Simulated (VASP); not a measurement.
Input of a VASP 6.6.1 run:

File INCAR:

```
  ALGO = Normal
  EDIFF = 1E-6
  ENCUT = 600
  GGA = PE
  GGA_COMPAT = False
  ISIF = 2
  ISMEAR = 0
  LASPH = True
  LCHARG = True
  LELF = True
  LREAL = False
  LVHAR = True
  LWAVE = False
  NBANDS = 26
  NELM = 120
  PREC = Accurate
  SIGMA = 0.01
```

The input KPOINTS:

```
k-points
0
Gamma
  12 12 4
```

POSCAR

```
SiC
1.0
    3.0941201827     -0.0000000029      0.0000000000
   -1.5470600888      2.6795866820      0.0000000000
    0.0000000000      0.0000000000     10.1293391975
Si C
4 4
Direct
    0.6666666667      0.3333333333      0.9378441882
    0.3333333333      0.6666666667      0.4378441882
    0.0000000000      0.0000000000      0.6878995562
    0.0000000000      0.0000000000      0.1878995562
    0.6666666667      0.3333333333      0.7498074459
    0.3333333333      0.6666666667      0.2498074459
    0.0000000000      0.0000000000      0.5004478096
    0.0000000000      0.0000000000      0.0004478096
```

Potentials or basis: VASP PAW PBE potentials, release 64 (Si, C).

Run with:

```bash
$ cat potpaw_PBE.64/Si/POTCAR potpaw_PBE.64/C/POTCAR > POTCAR
$ mpirun -np 1 vasp_std > vasp.out
```

Question: Predict the pressure.

Answer: -0.2 GPa.

Question: What does it give for the band gap on the k mesh?

Answer: 2.22 eV (least direct gap 3.34 eV).

A k mesh can miss the band edges.

Time and hardware: the PBE single point behind this (8 atoms in its input) took 4.6 min of wall time on one MPI rank of Intel Xeon 8259CL. The host was shared with other jobs.
